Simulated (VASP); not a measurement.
The system is Al3SiNO.

```
Al Si N O
1.0
     5.43080    0.00000    0.00000
     0.00000    2.74168    0.00000
    -2.52790    0.00000    6.37369
Al Si N O
3 1 1 1
Direct
  0.66598 0.00000 0.90710
  0.33402 0.00000 0.09290
  0.50000 0.50000 0.50000
  0.00000 0.50000 0.50000
  0.50000 0.50000 0.00000
  0.00000 0.00000 0.00000
```

The cell was generated, and may not be a known phase.

| Property | Result |
| --- | --- |
| Program | VASP 6.6.1 |
| Task | relaxation of cell and atoms |
| Functional | PBE |
| Potentials or basis | VASP PAW PBE potentials, release 64 (Al, Si, N_h, O_h) |
| Cutoff | 1340 eV |
| k mesh | 4 × 6 × 4 |
| Occupations | gaussian, width 0.1 eV |
| Spin | no spin polarisation |

At the start: pressure 0.7 GPa; volume 15.82 Å³/atom.

Q: Where does the relaxation end?

A: Over 50 steps the energy falls by 45.5 meV/atom and the volume is 14.64 Å³/atom (-7.5 %); space group P2/m (No. 10, to 0.1 Å) before and after.

The path:
```tsv
step	energy change (eV)	largest force (eV/Å)	pressure (GPa)	volume (Å³)
1	0.0000	0.1236	0.69	94.90
3	-0.0741	0.6018	0.40	95.57
5	-0.0843	0.2768	-0.57	95.97
7	-0.0976	0.1376	-0.35	94.95
9	-0.1003	0.0123	0.52	94.04
11	-0.1086	0.0380	0.57	93.69
13	-0.1551	0.1470	0.63	91.90
15	0.0042	0.2718	4.23	80.96
17	-0.1985	0.3312	2.53	84.54
19	-0.2209	0.3499	2.26	85.55
21	-0.2291	0.2680	1.65	86.13
23	-0.2325	0.1900	1.07	86.34
25	-0.2460	0.1389	-0.07	87.62
27	-0.2484	0.0735	-0.28	87.91
29	-0.2520	0.0055	0.12	87.72
31	-0.2537	0.1099	0.18	87.77
33	-0.2545	0.2867	-1.05	88.98
35	-0.2574	0.1787	-0.51	88.44
37	-0.2613	0.1272	-0.14	88.57
39	-0.2626	0.0871	0.01	88.60
41	-0.2646	0.0619	0.12	88.58
43	-0.2663	0.0727	-0.47	88.77
45	-0.2679	0.0768	-0.29	88.49
47	-0.2688	0.1021	-0.07	88.24
49	-0.2711	0.0665	0.34	87.76
50	-0.2733	0.0268	0.07	87.82
```

Final structure:
```cif
data_structure
_symmetry_space_group_name_H-M 'P 1'
_symmetry_Int_Tables_number 1
_cell_length_a 5.3485
_cell_length_b 2.8110
_cell_length_c 7.7479
_cell_angle_alpha 90.000
_cell_angle_beta 131.071
_cell_angle_gamma 90.000
_cell_volume 87.82
loop_
_atom_site_label
_atom_site_type_symbol
_atom_site_fract_x
_atom_site_fract_y
_atom_site_fract_z
_atom_site_occupancy
Al1 Al 0.59908 0.00000 0.88764 1
Al2 Al 0.40092 0.00000 0.11236 1
Al3 Al 0.50000 0.50000 0.50000 1
Si1 Si 0.00000 0.50000 0.50000 1
N1 N 0.50000 0.50000 0.00000 1
O1 O 0.00000 0.00000 0.00000 1
```

Caveat: the k points lie up to 0.37 Å⁻¹ apart in the final cell, too coarse for converged energies and pressures of a metal.

The PBE cell relaxation behind this (6 atoms in its input) took 2.1 h (wall time) on one MPI rank of AMD EPYC 7R13 (Zen 3). Launch command: `mpirun -np 1 vasp_std > vasp.out`. The host was shared, so the time is rough.
